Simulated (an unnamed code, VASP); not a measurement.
**Bi2Te3: VASP beside the unnamed code**

Contents of INCAR:

```
ALGO     = Normal         # electronic algorithm
EDIFF    = 1E-6           # SCF threshold, eV
ENCUT    = 500            # plane-wave cutoff, eV
GGA      = PE             # functional
GGA_COMPAT= F            
ISIF     = 2              # what is computed and relaxed
ISMEAR   = 0              # smearing method
IVDW     = 12             # dispersion correction
LASPH    = T              # aspherical terms in the spheres
LCHARG   = T              # write CHGCAR
LELF     = T              # ELF
LREAL    = F              # projectors in reciprocal space
LVHAR    = T            
LWAVE    = F              # write WAVECAR
NBANDS   = 32             # bands
NELM     = 120            # most SCF steps
PREC     = Accurate       # precision mode
SIGMA    = 0.1            # smearing width, eV
```

Contents of KPOINTS:

```
k-points
0
Gamma
  6 6 6
```

POSCAR

```
Bi2Te3
1.0
    2.1930005584      1.2661294627     10.1656700000
   -2.1930005584      1.2661294627     10.1656700000
    0.0000000000     -2.5322589254     10.1656700000
Bi Te
2 3
Direct
    0.4000000000      0.4000000000      0.4000000000
    0.6000000000      0.6000000000      0.6000000000
    0.0000000000      0.0000000000      0.0000000000
    0.2095000000      0.2095000000      0.2095000000
    0.7905000000      0.7905000000      0.7905000000
```

Input for the unnamed code:

```yaml
crystal:
  lattice:
    - [2.1930005584, 1.2661294627, 10.16567]
    - [-2.1930005584, 1.2661294627, 10.16567]
    - [0.0, -2.5322589254, 10.16567]
  atoms:
    - { symbol: Bi, position: [0.4, 0.4, 0.4] }
    - { symbol: Bi, position: [0.6, 0.6, 0.6] }
    - { symbol: Te, position: [0.0, 0.0, 0.0] }
    - { symbol: Te, position: [0.2095, 0.2095, 0.2095] }
    - { symbol: Te, position: [0.7905, 0.7905, 0.7905] }
basis:
  ecutwfc: 420
kpoints:
  mp_grid: { grid: [6, 6, 6] }
hamiltonian:
  xc: pbe
  dispersion: d3bj
scf:
  occupations: { method: gaussian, width: 0.1 }
output:
  forces: true
  stress: true
  eigenvalues: true
```

Alike in both runs: task single point; functional PBE; dispersion D3(BJ); k mesh 6 × 6 × 6; occupations gaussian, width 0.1 eV; no spin polarisation.

```csv
,VASP,unnamed code
version,VASP 6.6.1,unnamed code
potentials or method,"VASP PAW PBE potentials, release 64 (Bi_d, Te)","scalar-relativistic, plane waves, PAW"
plane-wave cutoff (eV),500,420
valence electrons in the cell,48,78
```

|  | VASP | unnamed code | unnamed code less VASP |
| --- | --- | --- | --- |
| gap on the k mesh at the Fermi level (eV) | 0.28 | 0.29 | +0.011 |
| least direct gap on the mesh (eV) | 0.28 | 0.29 | +0.011 |
| pressure (GPa) | -0.3 | -0.3 | +0.01 |
| traceless stress, the component that is largest in VASP (GPa) | -0.13 | -0.13 | -0.002 |
| rms of the force components (eV/Å) | 0.010 | 0.015 | +0.0058 |

Atom by atom the forces differ by 0.006 eV/Å (rms over components). VASP's potentials hold 48 valence electrons a cell and the unnamed code's 78, so a difference there can come from the potentials and not from the codes.

Neither program's run includes spin-orbit coupling.

Run times:

|  | VASP | unnamed code |
| --- | --- | --- |
| wall time | not given | 1.3 s |
| run on | 1 core | 4 threads |
| processor | virtual AMD Turin | AMD EPYC 9R45 (Zen 5) |
| launch command | `mpirun -np 1 vasp_std > vasp.out` | `dft run input.yaml --threads 4 --pin off --max-ram 10240MiB --backend cpu --events-out ev --progress --plain --runs-dir out` |

Each time is that of a single run on a shared host, so it is rough. A run may also have computed things that aren't shown. The unnamed code was a development build. These times show the scale of the cost.
